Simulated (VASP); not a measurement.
# Cs (Cmmm) in VASP: notebook

Cs is run at these levels: PBE; tasks: electric field gradients.

All numbers are computed with VASP 6.6.1; they aren't measurements. Logs are shortened: lines on timing, memory, paths and dates and some standing lists are left out, and cuts for length are marked.

## (1) The cell of the first run

Symmetry: Cmmm, No. 65, orthorhombic system. Conventional cell: a = 6.995 Å, b = 7.208 Å, c = 5.021 Å, α = 90.00°, β = 90.00°, γ = 90.00°.

## (2) Electric field gradients, PBE (xy shear strain of +3 %)

INCAR reads:

```
PREC = Accurate ; ENCUT = 520
EDIFF = 1E-8 ; ISMEAR = -1
SIGMA = 0.05 ; LREAL = F
LASPH = T ; NELM = 100
ALGO = Normal ; ISIF = 2
LWAVE = F ; LCHARG = F
GGA = PE ; LEFG = T
NBANDS = 10
```

KPOINTS reads:

```
Automatic mesh
0
Gamma
  11 11 11
```

POSCAR reads:

```
Cs
1.0
    5.0212038749      0.0753180581      0.0000000000
    0.0753180581      5.0212038749      0.0000000000
    0.0000000000      0.0000000000      5.0212038749
Cs
1
Direct
    0.0000000000      0.0000000000      0.0000000000
```

Potentials or basis: VASP PAW PBE potentials, release 64 (Cs_sv).

Started as:

```bash
$ cat potpaw_PBE.64/Cs_sv/POTCAR > POTCAR
$ mpirun -np 1 vasp_std > vasp.out
```

OUTCAR:

```text
PREC = Accurate
   ENCUT = 520
   EDIFF = 1E-8
   ISMEAR = -1
   LREAL = F
   LASPH = T
   NELM = 100
   ISIF = 2
   GGA = PE

 ion  position               nearest neighbor table
   1  0.000  0.000  0.000-

  LATTYP: Found a base centered orthorhombic cell.
 ALAT       =     6.9945388001
 B/A-ratio  =     1.0304568528
 C/A-ratio  =     0.7178749048

  Lattice vectors:

 A1 = (  -0.0753180581,  -5.0212038749,   0.0000000000)
 A2 = (   5.0212038749,   0.0753180581,   0.0000000000)
 A3 = (   0.0000000000,   0.0000000000,   5.0212038749)

Analysis of symmetry for initial positions (statically):
=====================================================================
 Subroutine PRICEL returns:
 Original cell was already a primitive cell.

 Routine SETGRP: Setting up the symmetry group for a
 base centered orthorhombic supercell.

 Subroutine GETGRP returns: Found  8 space group operations
 (whereof  8 operations were pure point group operations)
 out of a pool of  8 trial point group operations.

The static configuration has the point symmetry D_2h.

Analysis of symmetry for dynamics (positions and initial velocities):
=====================================================================
 Subroutine PRICEL returns:
 Original cell was already a primitive cell.

 Routine SETGRP: Setting up the symmetry group for a
 base centered orthorhombic supercell.

 Subroutine GETGRP returns: Found  8 space group operations
 (whereof  8 operations were pure point group operations)
 out of a pool of  8 trial point group operations.

The dynamic configuration has the point symmetry D_2h.

 Subroutine INISYM returns: Found  8 space group operations
 (whereof  8 operations are pure point group operations),
 and found     1 'primitive' translations

----------------------------------------------------------------------------------------

                                     Primitive cell

  volume of cell :     126.5686

  direct lattice vectors                    reciprocal lattice vectors
     5.021203875  0.075318058  0.000000000     0.199200247 -0.002988004  0.000000000
     0.075318058  5.021203875  0.000000000    -0.002988004  0.199200247  0.000000000
     0.000000000  0.000000000  5.021203875     0.000000000  0.000000000  0.199155427

  length of vectors
     5.021768729  5.021768729  5.021203875     0.199222655  0.199222655  0.199155427

  position of ions in fractional coordinates (direct lattice)
     0.000000000  0.000000000  0.000000000

  ion indices of the primitive-cell ions
   primitive index   ion index
                 1           1

----------------------------------------------------------------------------------------

 KPOINTS: Automatic mesh

Automatic generation of k-mesh.
 Grid dimensions read from file:
 generate k-points for:   11   11   11

 Generating k-lattice:

  Cartesian coordinates                     Fractional coordinates (reciprocal lattice)
     0.018109113 -0.000271637  0.000000000     0.090909091  0.000000000  0.000000000
    -0.000271637  0.018109113  0.000000000     0.000000000  0.090909091  0.000000000
     0.000000000  0.000000000  0.018105039     0.000000000  0.000000000  0.090909091

  Length of vectors
     0.018111150  0.018111150  0.018105039

  Shift w.r.t. Gamma in fractional coordinates (k-lattice)
     0.000000000  0.000000000  0.000000000

 Subroutine IBZKPT returns following result:
 ===========================================

 Found    216 irreducible k-points:

 Following reciprocal coordinates:
            Coordinates               Weight
  0.000000  0.000000  0.000000      1.000000
  0.090909  0.000000  0.000000      4.000000
  0.181818 -0.000000  0.000000      4.000000
  0.272727  0.000000  0.000000      4.000000
  0.363636 -0.000000  0.000000      4.000000
  0.454545  0.000000  0.000000      4.000000
[... 16 lines left out ...]
 -0.272727  0.181818  0.000000      4.000000
 -0.181818  0.181818  0.000000      2.000000
 [... further k-points ...]
   k-points           NKPTS =    216   k-points in BZ     NKDIM =    216   number of bands    NBANDS=     10
   number of dos      NEDOS =    301   number of ions     NIONS =      1
   total plane-waves  NPLWV =  64000
   dimension x,y,z NGX =    40 NGY =   40 NGZ =   40
   dimension x,y,z NGXF=    80 NGYF=   80 NGZF=   80
   ions per type =               1
   NGX,Y,Z   is equivalent  to a cutoff of  13.24, 13.24, 13.24 a.u.
   NGXF,Y,Z  is equivalent  to a cutoff of  26.48, 26.48, 26.49 a.u.
 SYSTEM =  unknown system
   PREC   = accura    normal or accurate (medium, high low for compatibility)
   ISTART =      0    job   : 0-new  1-cont  2-samecut
   ICHARG =      2    charge: 1-file 2-atom 10-const
   ISPIN  =      1    spin polarized calculation?
   LNONCOLLINEAR =      F non collinear calculations
   LSORBIT =      F    spin-orbit coupling
   LASPH  =      T    aspherical Exc in radial PAW
   ENCUT  =  520.0 eV  38.22 Ry    6.18 a.u.   9.34  9.34  9.34*2*pi/ulx,y,z
   NELM   =    100;   NELMIN=  2; NELMDL= -5     # of ELM steps
   EDIFF  = 0.1E-07   stopping-criterion for ELM
   LREAL  =      F    real-space projection
   EDIFFG = 0.1E-06   stopping-criterion for IOM
   NSW    =      0    number of steps for IOM
   IBRION =     -1    ionic relax: 0-MD 1-quasi-New 2-CG
   NFREE  =      0    steps in history (QN), initial steepest desc. (CG)
   ISIF   =      2    stress and relaxation
   ISYM   =      2    0-nonsym 1-usesym 2-fastsym
   POTIM  = 0.5000    time-step for ionic-motion
   TEBEG  =    0.0;   TEEND  =   0.0 temperature during run
   PSTRESS=    0.0 pullay stress
   NELECT =       9.0000    total number of electrons
   NUPDOWN=      -1.0000    fix difference up-down
   EMIN   =  10.00;   EMAX   =-10.00  energy-range for DOS
   EFERMI =   0.00;   METHOD = LEGACY
   ISMEAR =    -1;   SIGMA  =   0.05  broadening in eV -4-tet -1-fermi 0-gaus
   EFERMI_NEDOS =   21; number of points for ismear=-14 and -15
   IALGO  =     38    algorithm
   IMIX   =      4    mixing-type and parameters
     AMIX     =   0.40;   BMIX     =  1.00
     AMIX_MAG =   1.60;   BMIX_MAG =  1.00
  volume/ion in A,a.u.               =     126.57       854.13
  Fermi-wavevector in a.u.,A,eV,Ry     =   0.678235  1.281679  6.258722  0.460003
  Thomas-Fermi vector in A             =   1.756079
   LORBIT       =      0    0 simple, 1 ext, 2 COOP (PROOUT), +10 PAW based schemes
   GGA     = PE    functional components
   LHFCALC =     F    Hartree Fock is set to
   AEXX    =    0.0000 exact exchange contribution
   IVDW    =     0    specifies the selected vdW correction
   LEPSILON=     F    determine dielectric tensor
   LRPA    =     F    only Hartree local field effects (RPA)
 non-spin polarized calculation
  energy-cutoff  :      520.00
  volume of cell :      126.57
 maximum number of plane-waves:      3429
 NGX is ok and might be reduce to    40
   NGX = 19   NGY = 19   NGZ = 19

 number of electron       8.9999999 magnetization

 Free energy of the ion-electron system (eV)
  ---------------------------------------------------
  ext. energy  EPLUGINS =         0.00000000
  ---------------------------------------------------
  free energy    TOTEN  =        -0.76303747 eV

  energy without entropy =       -0.75358936  energy(sigma->0) =       -0.75831341

 E-fermi :   0.2608     XC(G=0):  -5.1601

 val. band max:        0.2526550340   @ k =   0.3636   0.2727   0.1818
 cond. band min:       0.2632177416   @ k =   0.3636   0.1818   0.2727
 fundamental gap:      0.0105627076
 Fermi energy:         0.2608441495

 k-point     1 :       0.0000    0.0000    0.0000
  band No.  band energies     occupation
      1     -23.7993      2.00000
      2     -10.5329      2.00000
      3     -10.5319      2.00000
      4     -10.5309      2.00000
      5      -1.3325      2.00000
      6       1.6034      0.00000
      7       1.6064      0.00000
      8       4.4599      0.00000
      9       4.4640      0.00000
     10       4.4861      0.00000

 k-point     2 :       0.0909    0.0000    0.0000
  band No.  band energies     occupation
      1     -23.7988      2.00000
      2     -10.5450      2.00000
      3     -10.5309      2.00000
      4     -10.5308      2.00000
      5      -1.2662      2.00000
      6       1.6247      0.00000
      7       1.6312      0.00000
      8       4.1974      0.00000
      9       4.2103      0.00000
     10       4.4870      0.00000
[... 274 lines left out ...]
 k-point    24 :      -0.1818    0.1818    0.0000
  band No.  band energies     occupation
      1     -23.7956      2.00000
      2     -10.5767      2.00000
      3     -10.5736      2.00000
      4     -10.5239      2.00000
      5      -0.8084      2.00000
      6       1.7184      0.00000
      7       1.7531      0.00000
      8       3.1515      0.00000
      9       3.7436      0.00000
     10       4.0914      0.00000

 [... further k-points ...]

------------------------ aborting loop because EDIFF is reached ----------------------------------------

  FORCE on cell =-STRESS in cart. coord.  units (eV):
  Direction    XX          YY          ZZ          XY          YZ          ZX
  --------------------------------------------------------------------------------------
  -------------------------------------------------------------------------------------
  Total        0.0131318      0.0131318      0.0129863      0.0184836      0.0000000      0.0000000
  in kB        0.1662296      0.1662296      0.1643882      0.2339754      0.0000000      0.0000000
  external PRESSURE =       0.1656158 kB  Pullay stress =       0.0000000 kB

 VOLUME and BASIS-vectors are now :
 -----------------------------------------------------------------------------
  energy-cutoff  :      520.00
  volume of cell :      126.57
      direct lattice vectors                 reciprocal lattice vectors
     5.021203875  0.075318058  0.000000000     0.199200247 -0.002988004  0.000000000
     0.075318058  5.021203875  0.000000000    -0.002988004  0.199200247  0.000000000
     0.000000000  0.000000000  5.021203875     0.000000000  0.000000000  0.199155427

 POSITION                                       TOTAL-FORCE (eV/Angst)
 -----------------------------------------------------------------------------------
      0.00000      0.00000      0.00000         0.000000      0.000000      0.000000
 -----------------------------------------------------------------------------------
    total drift:                               -0.000000     -0.000000     -0.000000

  FREE ENERGIE OF THE ION-ELECTRON SYSTEM (eV)
  ---------------------------------------------------
  free  energy   TOTEN  =        -0.7630374700 eV

  energy  without entropy=       -0.7535893600  energy(sigma->0) =       -0.75831341

 Electric field gradients (V/A^2)
---------------------------------------------------------------------
 ion       V_xx      V_yy      V_zz      V_xy      V_xz      V_yz
---------------------------------------------------------------------
   1      -0.018    -0.018     0.037     0.698     0.000    -0.000
---------------------------------------------------------------------

 Electric field gradients after diagonalization (V/A^2)
 (convention: |V_zz| > |V_xx| > |V_yy|)
----------------------------------------------------------------------
 ion       V_xx      V_yy      V_zz     asymmetry (V_yy - V_xx)/ V_zz
----------------------------------------------------------------------
   1       0.680     0.037    -0.717       0.897
----------------------------------------------------------------------

           NMR quadrupolar parameters

 Cq : quadrupolar parameter    Cq=e*Q*V_zz/h
 eta: asymmetry parameters     (V_yy - V_xx)/ V_zz
 Q  : nuclear electric quadrupole moment in mb (millibarn)
----------------------------------------------------------------------
 ion       Cq(MHz)       eta       Q (mb)
----------------------------------------------------------------------
   1      -0.002       0.897       1.000
----------------------------------------------------------------------
```

Wall time 2.4 min (1 thread of Intel Xeon Platinum 8259CL at 2.50GHz (Skylake/Cascade Lake), shared host); peak memory 0.42 GiB.

Results:

* Free energy: -0.7630 eV
* Pressure: 0.0 GPa
* Band gap on the k mesh: zero (an odd number of electrons rules out a gap without spin polarisation)
* Largest electric field gradient by atom: Cs -0.7 V/Å²

Electric field gradients, principal values (V/Å²):
```csv
atom,least,middle,greatest (by size)
1 Cs,0.037,0.680,-0.717
```

Caveat: the cell differs from its parent crystal (xy shear strain of +3 %); without QUAD_EFG the Cq values of the log hold for a quadrupole moment of 1 mb, not for the nuclei; spin-orbit coupling is left out, which moves the levels of the heavy elements.

## (3) Electric field gradients, PBE (xy shear strain of +3 %)

INCAR reads:

```
SYSTEM = Cs
  PREC = Accurate
  ENCUT = 520
  EDIFF = 1E-8
  ISMEAR = -1
  SIGMA = 0.05
  LREAL = .False.
  LASPH = .True.
  NELM = 60
  ALGO = Normal
  ISIF = 2
  LWAVE = .False.
  LCHARG = .False.
  GGA = PE
  LEFG = .True.
  NBANDS = 10
```

KPOINTS reads:

```
regular mesh
0
Gamma
  11 11 11
  0 0 0
```

POSCAR is that of step 2.

Potentials or basis: VASP PAW PBE potentials, release 64 (Cs_sv).

Started as:

```bash
$ cat potpaw_PBE.64/Cs_sv/POTCAR > POTCAR
$ mpirun -np 1 vasp_std > vasp.out
```

OUTCAR:

```text
SYSTEM = Cs
   PREC = Accurate
   ENCUT = 520
   EDIFF = 1E-8
   ISMEAR = -1
   LREAL = .False.
   LASPH = .True.
   NELM = 60
   ISIF = 2
   GGA = PE

 ion  position               nearest neighbor table
   1  0.000  0.000  0.000-

  LATTYP: Found a base centered orthorhombic cell.
 ALAT       =     6.9945388001
 B/A-ratio  =     1.0304568528
 C/A-ratio  =     0.7178749048

  Lattice vectors:

 A1 = (  -0.0753180581,  -5.0212038749,   0.0000000000)
 A2 = (   5.0212038749,   0.0753180581,   0.0000000000)
 A3 = (   0.0000000000,   0.0000000000,   5.0212038749)

Analysis of symmetry for initial positions (statically):
=====================================================================
 Subroutine PRICEL returns:
 Original cell was already a primitive cell.

 Routine SETGRP: Setting up the symmetry group for a
 base centered orthorhombic supercell.

 Subroutine GETGRP returns: Found  8 space group operations
 (whereof  8 operations were pure point group operations)
 out of a pool of  8 trial point group operations.

The static configuration has the point symmetry D_2h.

Analysis of symmetry for dynamics (positions and initial velocities):
=====================================================================
 Subroutine PRICEL returns:
 Original cell was already a primitive cell.

 Routine SETGRP: Setting up the symmetry group for a
 base centered orthorhombic supercell.

 Subroutine GETGRP returns: Found  8 space group operations
 (whereof  8 operations were pure point group operations)
 out of a pool of  8 trial point group operations.

The dynamic configuration has the point symmetry D_2h.

[... 158 lines left out ...]
      6       1.6034      0.00000
      7       1.6064      0.00000
      8       4.4599      0.00000
      9       4.4640      0.00000
     10       4.4861      0.00000
[... 287 lines left out ...]
 k-point    24 :      -0.1818    0.1818    0.0000
  band No.  band energies     occupation
      1     -23.7956      2.00000
      2     -10.5767      2.00000
      3     -10.5736      2.00000
      4     -10.5239      2.00000
      5      -0.8084      2.00000
      6       1.7184      0.00000
      7       1.7531      0.00000
      8       3.1515      0.00000
      9       3.7436      0.00000
     10       4.0914      0.00000

 [... further k-points ...]

------------------------ aborting loop because EDIFF is reached ----------------------------------------

  FORCE on cell =-STRESS in cart. coord.  units (eV):
  Direction    XX          YY          ZZ          XY          YZ          ZX
  --------------------------------------------------------------------------------------
  -------------------------------------------------------------------------------------
  Total        0.0131318      0.0131318      0.0129863      0.0184836      0.0000000      0.0000000
  in kB        0.1662296      0.1662296      0.1643882      0.2339754      0.0000000      0.0000000
  external PRESSURE =       0.1656158 kB  Pullay stress =       0.0000000 kB

 VOLUME and BASIS-vectors are now :
 -----------------------------------------------------------------------------
  energy-cutoff  :      520.00
  volume of cell :      126.57
      direct lattice vectors                 reciprocal lattice vectors
     5.021203875  0.075318058  0.000000000     0.199200247 -0.002988004  0.000000000
     0.075318058  5.021203875  0.000000000    -0.002988004  0.199200247  0.000000000
     0.000000000  0.000000000  5.021203875     0.000000000  0.000000000  0.199155427

 POSITION                                       TOTAL-FORCE (eV/Angst)
 -----------------------------------------------------------------------------------
      0.00000      0.00000      0.00000         0.000000      0.000000      0.000000
 -----------------------------------------------------------------------------------
    total drift:                               -0.000000     -0.000000     -0.000000

  FREE ENERGIE OF THE ION-ELECTRON SYSTEM (eV)
  ---------------------------------------------------
  free  energy   TOTEN  =        -0.7630374700 eV

  energy  without entropy=       -0.7535893600  energy(sigma->0) =       -0.75831341

 Electric field gradients (V/A^2)
---------------------------------------------------------------------
 ion       V_xx      V_yy      V_zz      V_xy      V_xz      V_yz
---------------------------------------------------------------------
   1      -0.018    -0.018     0.037     0.698     0.000    -0.000
---------------------------------------------------------------------

 Electric field gradients after diagonalization (V/A^2)
 (convention: |V_zz| > |V_xx| > |V_yy|)
----------------------------------------------------------------------
 ion       V_xx      V_yy      V_zz     asymmetry (V_yy - V_xx)/ V_zz
----------------------------------------------------------------------
   1       0.680     0.037    -0.717       0.897
----------------------------------------------------------------------

           NMR quadrupolar parameters

 Cq : quadrupolar parameter    Cq=e*Q*V_zz/h
 eta: asymmetry parameters     (V_yy - V_xx)/ V_zz
 Q  : nuclear electric quadrupole moment in mb (millibarn)
----------------------------------------------------------------------
 ion       Cq(MHz)       eta       Q (mb)
----------------------------------------------------------------------
   1      -0.002       0.897       1.000
----------------------------------------------------------------------
```

OSZICAR:

```text
N       E                     dE             d eps       ncg     rms          rms(c)
DAV:   1     0.542407747933E+02    0.54241E+02   -0.28236E+03  4320   0.616E+02
DAV:   2     0.490988726794E+01   -0.49331E+02   -0.48135E+02  5792   0.105E+02
DAV:   3    -0.678251514593E+00   -0.55881E+01   -0.55807E+01  5002   0.417E+01
DAV:   4    -0.762507284901E+00   -0.84256E-01   -0.84240E-01  5440   0.614E+00
DAV:   5    -0.762962232880E+00   -0.45495E-03   -0.45493E-03  6128   0.428E-01    0.145E-01
DAV:   6    -0.762708462106E+00    0.25377E-03   -0.15237E-03  5732   0.182E-01    0.103E-01
DAV:   7    -0.762975468487E+00   -0.26701E-03   -0.47399E-03  5750   0.331E-01    0.446E-02
DAV:   8    -0.763029252394E+00   -0.53784E-04   -0.15497E-04  4980   0.791E-02    0.693E-03
DAV:   9    -0.763037130939E+00   -0.78785E-05   -0.87934E-06  5188   0.136E-02    0.484E-03
DAV:  10    -0.763037123205E+00    0.77340E-08   -0.26365E-06  4834   0.829E-03    0.102E-03
DAV:  11    -0.763037349751E+00   -0.22655E-06   -0.60071E-08  6438   0.131E-03    0.425E-04
DAV:  12    -0.763037477969E+00   -0.12822E-06   -0.34048E-08  4764   0.863E-04    0.497E-05
DAV:  13    -0.763037469955E+00    0.80139E-08   -0.88597E-10  2612   0.157E-04
   1 F= -.76303747E+00 E0= -.75831341E+00  d E =-.944811E-02
```

stdout:

```text
POSCAR found type information on POSCAR Cs
 POSCAR found :  1 types and       1 ions
 scaLAPACK will be used
 LDA part: xc-table for (Slater+PW92), standard interpolation
 POSCAR, INCAR and KPOINTS ok, starting setup
 FFT: planning ... GRIDC
 FFT: planning ... GRID_SOFT
 FFT: planning ... GRID
 WAVECAR not read
 entering main loop
ion   1
```

Wall time 2.4 min (1 thread of Intel Xeon Platinum 8259CL at 2.50GHz (Skylake/Cascade Lake), shared host); peak memory 0.41 GiB.

What came out:

- Free energy: -0.7630 eV
- Pressure: 0.0 GPa
- Band gap on the k mesh: zero (an odd number of electrons rules out a gap without spin polarisation)
- Largest electric field gradient by atom: Cs -0.7 V/Å²

Electric field gradients, principal values (V/Å²):
```tsv
atom	least	middle	greatest (by size)
1 Cs	0.037	0.680	-0.717
```

Caveat: the cell differs from its parent crystal (xy shear strain of +3 %); without QUAD_EFG the Cq values of the log hold for a quadrupole moment of 1 mb, not for the nuclei; spin-orbit coupling is left out, which moves the levels of the heavy elements.
